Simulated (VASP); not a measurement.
The system is Co.

```
CELL_PARAMETERS angstrom
0.00000 2.36454 2.36454
2.36454 0.00000 2.36454
2.36454 2.36454 0.00000
ATOMIC_POSITIONS crystal
Co 0.12500 0.12500 0.12500
Co 0.87500 0.87500 0.87500
```

This cell differs from its parent crystal: volume scaled by 0.96.

Base run:

```yaml
Program: VASP 6.6.1
Functional: LDA
Potentials_or_basis: VASP PAW LDA potentials, release 64 (Co_sv)
Cutoff: 600 eV
k_mesh: 13 × 13 × 13
Occupations: fermi-dirac, width 0.1 eV
Spin: no spin polarisation
```

Its results: band gap on the k mesh zero (band 17 reaches 9.32 eV, above the bottom of band 18 at 8.33 eV); pressure 4.4 GPa.

Task: The run is repeated on the same cell with these changes: potentials or basis from VASP PAW LDA potentials, release 64 (Co_sv) to VASP PAW LDA potentials, release 64 (Co); cutoff from 600 eV to 520 eV; further incar settings from ALGO = Normal; EDIFF = 1e-06; NBANDS = 24 to ALGO = Normal; EDIFF = 1e-06; NBANDS = 16; valence electrons from 34 to 18. What comes out?

Result: Band gap on the k mesh zero (band 9 reaches 7.99 eV, above the bottom of band 10 at 7.02 eV); pressure 5.1 GPa.

Caveats: the run has no spin polarisation.

Cost: of two timed runs behind this (LDA single point; inputs of 2 atoms), the shorter needed 38 s of wall time and the longer 2.2 min, on one MPI rank of AMD EPYC 7R43 (Zen 3). Launch command: `mpirun -np 1 vasp_std > vasp.out`. The hosts were shared, so the times are rough.
